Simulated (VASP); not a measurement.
# GaN (P6_3mc) in VASP: further runs, part 2 of 2

VASP 6.6.1. The steps go on from the part before.

**3. Single point, PBE (biaxial xy strain -4.2%)**

The input, INCAR:

```
PREC = Accurate ; ENCUT = 520
EDIFF = 1E-6 ; ISMEAR = -1
SIGMA = 0.02 ; LREAL = False
LASPH = True ; NELM = 80
ALGO = Normal ; ISIF = 2
LWAVE = False ; LCHARG = False
GGA = PE ; NBANDS = 26
```

The input, KPOINTS:

```
regular mesh
0
Gamma
  12 12 6
```

The input, POSCAR:

```
GaN
1.0
    3.0488206689      0.0000000000      0.0000000000
   -1.5244103345      2.6403561509      0.0000000000
    0.0000000000      0.0000000000      5.1836255286
Ga N
2 2
Direct
    0.3333333333      0.6666666667      0.0033708832
    0.6666666667      0.3333333333      0.5033708832
    0.3333333333      0.6666666667      0.3716291168
    0.6666666667      0.3333333333      0.8716291168
```

Potentials or basis: VASP PAW PBE potentials, release 64 (Ga_d, N).

Run with:

```
cat potpaw_PBE.64/Ga_d/POTCAR potpaw_PBE.64/N/POTCAR > POTCAR
mpirun -np 1 vasp_std > vasp.out
```

OUTCAR:

```text
PREC = Accurate
   ENCUT = 520
   EDIFF = 1E-6
   ISMEAR = -1
   LREAL = False
   LASPH = True
   NELM = 80
   ISIF = 2
   GGA = PE

 ion  position               nearest neighbor table
   1  0.333  0.667  0.003-   4 1.89   4 1.89   4 1.89   3 1.91
   2  0.667  0.333  0.503-   3 1.89   3 1.89   3 1.89   4 1.91
   3  0.333  0.667  0.372-   2 1.89   2 1.89   2 1.89   1 1.91
   4  0.667  0.333  0.872-   1 1.89   1 1.89   1 1.89   2 1.91

  LATTYP: Found a hexagonal cell.
 ALAT       =     3.0488206689
 C/A-ratio  =     1.7002067657

  Lattice vectors:

 A1 = (   3.0488206689,   0.0000000000,   0.0000000000)
 A2 = (  -1.5244103345,   2.6403561509,   0.0000000000)
 A3 = (   0.0000000000,   0.0000000000,   5.1836255286)

Analysis of symmetry for initial positions (statically):
=====================================================================
 Subroutine PRICEL returns:
 Original cell was already a primitive cell.

 Routine SETGRP: Setting up the symmetry group for a
 hexagonal supercell.

 Subroutine GETGRP returns: Found 12 space group operations
 (whereof  6 operations were pure point group operations)
 out of a pool of 24 trial point group operations.

The static configuration has the point symmetry C_3v.
 The point group associated with its full space group is C_6v.

Analysis of symmetry for dynamics (positions and initial velocities):
=====================================================================
 Subroutine PRICEL returns:
 Original cell was already a primitive cell.

 Routine SETGRP: Setting up the symmetry group for a
 hexagonal supercell.

 Subroutine GETGRP returns: Found 12 space group operations
 (whereof  6 operations were pure point group operations)
 out of a pool of 24 trial point group operations.

The dynamic configuration has the point symmetry C_3v.
 The point group associated with its full space group is C_6v.

 Subroutine INISYM returns: Found 12 space group operations
 (whereof  6 operations are pure point group operations),
 and found     1 'primitive' translations

----------------------------------------------------------------------------------------

                                     Primitive cell

  volume of cell :      41.7280

  direct lattice vectors                    reciprocal lattice vectors
     3.048820669  0.000000000  0.000000000     0.327995677  0.189368393  0.000000000
    -1.524410334  2.640356151  0.000000000     0.000000000  0.378736785  0.000000000
     0.000000000  0.000000000  5.183625529     0.000000000  0.000000000  0.192915170

  length of vectors
     3.048820669  3.048820669  5.183625529     0.378736785  0.378736785  0.192915170

  position of ions in fractional coordinates (direct lattice)
     0.333333333  0.666666667  0.003370883
     0.666666667  0.333333333  0.503370883
     0.333333333  0.666666667  0.371629117
     0.666666667  0.333333333  0.871629117

  ion indices of the primitive-cell ions
   primitive index   ion index
                 1           1
                 2           2
                 3           3
                 4           4

----------------------------------------------------------------------------------------

 KPOINTS: regular mesh

Automatic generation of k-mesh.
 Grid dimensions read from file:
 generate k-points for:   12   12    6

 Generating k-lattice:

  Cartesian coordinates                     Fractional coordinates (reciprocal lattice)
     0.027332973  0.015780699  0.000000000     0.083333333  0.000000000  0.000000000
     0.000000000  0.031561399  0.000000000     0.000000000  0.083333333  0.000000000
     0.000000000  0.000000000  0.032152528     0.000000000  0.000000000  0.166666667

  Length of vectors
     0.031561399  0.031561399  0.032152528

  Shift w.r.t. Gamma in fractional coordinates (k-lattice)
     0.000000000  0.000000000  0.000000000

 Subroutine IBZKPT returns following result:
 ===========================================

 Found     76 irreducible k-points:

 Following reciprocal coordinates:
            Coordinates               Weight
  0.000000  0.000000  0.000000      1.000000
  0.083333  0.000000  0.000000      6.000000
  0.166667  0.000000  0.000000      6.000000
  0.250000  0.000000  0.000000      6.000000
  0.333333  0.000000  0.000000      6.000000
  0.416667  0.000000  0.000000      6.000000
[... 16 lines left out ...]
  0.250000  0.000000  0.166667     12.000000
  0.333333  0.000000  0.166667     12.000000
 [... further k-points ...]
   k-points           NKPTS =     76   k-points in BZ     NKDIM =     76   number of bands    NBANDS=     26
   number of dos      NEDOS =    301   number of ions     NIONS =      4
   total plane-waves  NPLWV =  23040
   dimension x,y,z NGX =    24 NGY =   24 NGZ =   40
   dimension x,y,z NGXF=    48 NGYF=   48 NGZF=   80
   ions per type =               2   2
   NGX,Y,Z   is equivalent  to a cutoff of  13.09, 13.09, 12.83 a.u.
   NGXF,Y,Z  is equivalent  to a cutoff of  26.17, 26.17, 25.66 a.u.
 SYSTEM =  unknown system
   PREC   = accura    normal or accurate (medium, high low for compatibility)
   ISTART =      0    job   : 0-new  1-cont  2-samecut
   ICHARG =      2    charge: 1-file 2-atom 10-const
   ISPIN  =      1    spin polarized calculation?
   LNONCOLLINEAR =      F non collinear calculations
   LSORBIT =      F    spin-orbit coupling
   LASPH  =      T    aspherical Exc in radial PAW
   ENCUT  =  520.0 eV  38.22 Ry    6.18 a.u.   5.67  5.67  9.64*2*pi/ulx,y,z
   NELM   =     80;   NELMIN=  2; NELMDL= -5     # of ELM steps
   EDIFF  = 0.1E-05   stopping-criterion for ELM
   LREAL  =      F    real-space projection
   EDIFFG = 0.1E-04   stopping-criterion for IOM
   NSW    =      0    number of steps for IOM
   IBRION =     -1    ionic relax: 0-MD 1-quasi-New 2-CG
   NFREE  =      0    steps in history (QN), initial steepest desc. (CG)
   ISIF   =      2    stress and relaxation
   ISYM   =      2    0-nonsym 1-usesym 2-fastsym
   POTIM  = 0.5000    time-step for ionic-motion
   TEBEG  =    0.0;   TEEND  =   0.0 temperature during run
   PSTRESS=    0.0 pullay stress
   NELECT =      36.0000    total number of electrons
   NUPDOWN=      -1.0000    fix difference up-down
   EMIN   =  10.00;   EMAX   =-10.00  energy-range for DOS
   EFERMI =   0.00;   METHOD = LEGACY
   ISMEAR =    -1;   SIGMA  =   0.02  broadening in eV -4-tet -1-fermi 0-gaus
   EFERMI_NEDOS =   21; number of points for ismear=-14 and -15
   IALGO  =     38    algorithm
   IMIX   =      4    mixing-type and parameters
     AMIX     =   0.40;   BMIX     =  1.00
     AMIX_MAG =   1.60;   BMIX_MAG =  1.00
  volume/ion in A,a.u.               =      10.43        70.40
  Fermi-wavevector in a.u.,A,eV,Ry     =   1.558474  2.945089 33.046406  2.428842
  Thomas-Fermi vector in A             =   2.661973
   LORBIT       =      0    0 simple, 1 ext, 2 COOP (PROOUT), +10 PAW based schemes
   GGA     = PE    functional components
   LHFCALC =     F    Hartree Fock is set to
   AEXX    =    0.0000 exact exchange contribution
   IVDW    =     0    specifies the selected vdW correction
   LEPSILON=     F    determine dielectric tensor
   LRPA    =     F    only Hartree local field effects (RPA)
 non-spin polarized calculation
  energy-cutoff  :      520.00
  volume of cell :       41.73
 maximum number of plane-waves:      1135
 NGX is ok and might be reduce to    24

 number of electron      35.9999983 magnetization

 Free energy of the ion-electron system (eV)
  ---------------------------------------------------
  ext. energy  EPLUGINS =         0.00000000
  ---------------------------------------------------
  free energy    TOTEN  =       -23.87784600 eV

  energy without entropy =      -23.87784600  energy(sigma->0) =      -23.87784600

 E-fermi :   6.8807     XC(G=0): -12.1703

 val. band max:        6.4670748225   @ k =   0.0000   0.0000   0.0000
 cond. band min:       8.7446907635   @ k =   0.0000   0.0000   0.0000
 fundamental gap:      2.2776159410
 Fermi energy:         6.8806788873

 k-point     1 :       0.0000    0.0000    0.0000
  band No.  band energies     occupation
      1     -10.4396      2.00000
      2      -9.2538      2.00000
      3      -7.2227      2.00000
      4      -7.1801      2.00000
      5      -7.1801      2.00000
      6      -7.1058      2.00000
[... 685 lines left out ...]
     25      18.2595      0.00000
     26      20.1276      0.00000

 [... further k-points ...]

------------------------ aborting loop because EDIFF is reached ----------------------------------------

  FORCE on cell =-STRESS in cart. coord.  units (eV):
  Direction    XX          YY          ZZ          XY          YZ          ZX
  --------------------------------------------------------------------------------------
  -------------------------------------------------------------------------------------
  Total        8.1152057      8.1152057      4.4840713     -0.0000000      0.0000000      0.0000000
  in kB      311.5889882    311.5889882    172.1690483     -0.0000000      0.0000000      0.0000000
  external PRESSURE =     265.1156749 kB  Pullay stress =       0.0000000 kB

 VOLUME and BASIS-vectors are now :
 -----------------------------------------------------------------------------
  energy-cutoff  :      520.00
  volume of cell :       41.73
      direct lattice vectors                 reciprocal lattice vectors
     3.048820669  0.000000000  0.000000000     0.327995677  0.189368393  0.000000000
    -1.524410334  2.640356151  0.000000000     0.000000000  0.378736785  0.000000000
     0.000000000  0.000000000  5.183625529     0.000000000  0.000000000  0.192915170

 POSITION                                       TOTAL-FORCE (eV/Angst)
 -----------------------------------------------------------------------------------
     -0.00000      1.76024      0.01747        -0.000000     -0.000000      0.039851
      1.52441      0.88012      2.60929        -0.000000     -0.000000      0.039851
     -0.00000      1.76024      1.92639         0.000000     -0.000000     -0.039851
      1.52441      0.88012      4.51820        -0.000000      0.000000     -0.039851
 -----------------------------------------------------------------------------------
    total drift:                                0.000000      0.000001      0.000394

  FREE ENERGIE OF THE ION-ELECTRON SYSTEM (eV)
  ---------------------------------------------------
  free  energy   TOTEN  =       -23.8778459992 eV

  energy  without entropy=      -23.8778459992  energy(sigma->0) =      -23.87784600
```

stdout:

```text
POSCAR found type information on POSCAR GaN
 POSCAR found :  2 types and       4 ions
 scaLAPACK will be used
 LDA part: xc-table for (Slater+PW92), standard interpolation
 POSCAR, INCAR and KPOINTS ok, starting setup
 FFT: planning ... GRIDC
 FFT: planning ... GRID_SOFT
 FFT: planning ... GRID
 WAVECAR not read
 entering main loop
```

It took 2.2 min on 1 thread of Intel Xeon 8259CL, shared host; peak memory 0.2 GiB.

What came out:

```yaml
Free_energy: -23.8778 eV
Pressure: 26.5 GPa
Largest_force: 0.040 eV/Å
Band_gap_on_the_k_mesh: 2.28 eV
```

Forces on the atoms (eV/Å):
```
Ga   0.000  0.000  0.040
Ga   0.000  0.000  0.040
N    0.000  0.000 -0.040
N    0.000  0.000 -0.040
```

Stress tensor (GPa, compression positive):
```
31.16  0.00  0.00
 0.00 31.16  0.00
 0.00  0.00 17.22
```

Caveat: the cell differs from its parent crystal (biaxial xy strain -4.2%); the stress differs along the axes, from 17 to 31 GPa.
